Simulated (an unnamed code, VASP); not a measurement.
# AlCu4 in VASP and in the unnamed code

```
Al Cu
1.0
     6.44769    0.00000    0.00000
     0.00000    6.44769    0.00000
     0.00000    0.00000    6.44769
Al Cu
4 16
Direct
  0.43998 0.93998 0.56002
  0.93998 0.56002 0.43998
  0.56002 0.43998 0.93998
  0.06002 0.06002 0.06002
  0.80804 0.30804 0.19196
  0.30804 0.19196 0.80804
  0.19196 0.80804 0.30804
  0.69196 0.69196 0.69196
  0.04837 0.87546 0.70007
  0.29993 0.54837 0.62454
  0.37546 0.79993 0.95163
  0.54837 0.62454 0.29993
  0.79993 0.95163 0.37546
  0.87546 0.70007 0.04837
  0.95163 0.37546 0.79993
  0.70007 0.04837 0.87546
  0.62454 0.29993 0.54837
  0.45163 0.12454 0.20007
  0.20007 0.45163 0.12454
  0.12454 0.20007 0.45163
```

Alike in both runs: functional r2SCAN; k mesh 6 × 6 × 6; occupations gaussian, width 0.1 eV; no spin polarisation.

The unnamed code relaxed the structure, and its values are those at the end. VASP's run is a single point on that final structure, the one shown.

```csv
,VASP,unnamed code
version,VASP 6.6.1,unnamed code
potentials or method,"VASP PAW PBE potentials, release 64 (Al, Cu)","scalar-relativistic, plane waves, PAW"
plane-wave cutoff (eV),520,500
valence electrons in the cell,188,316
```

VASP gave:

```
gap on the k mesh at the Fermi level (eV) : none
pressure (GPa)                            : -10.5
rms of the force components (eV/Å)        : 0.014
```

**Question.** What did the unnamed code give for the same quantities?

**Answer.** gap on the k mesh at the Fermi level (eV): none; pressure (GPa): -11.0; rms of the force components (eV/Å): 0.005.

VASP's potentials were made for PBE, not for r2SCAN. A gap of «none» marks a metal or a gap that the smearing closes. VASP's potentials hold 188 valence electrons a cell and the unnamed code's 316, so a difference there can come from the potentials and not from the codes. The unnamed code's warnings: stress scf threshold loose.

Cost of the runs:

- unnamed code: 124 s of wall time on 4 threads of a virtual AMD Turin (Zen 5), started by `dft run input.yaml --threads 4 --pin off --max-ram 10240MiB --backend cpu --events-out ev --progress --plain --runs-dir out`.

Each time is that of a single run on a shared host, so it is rough. The unnamed code's time covers its whole relaxation, of 2 steps. The unnamed code was a development build.
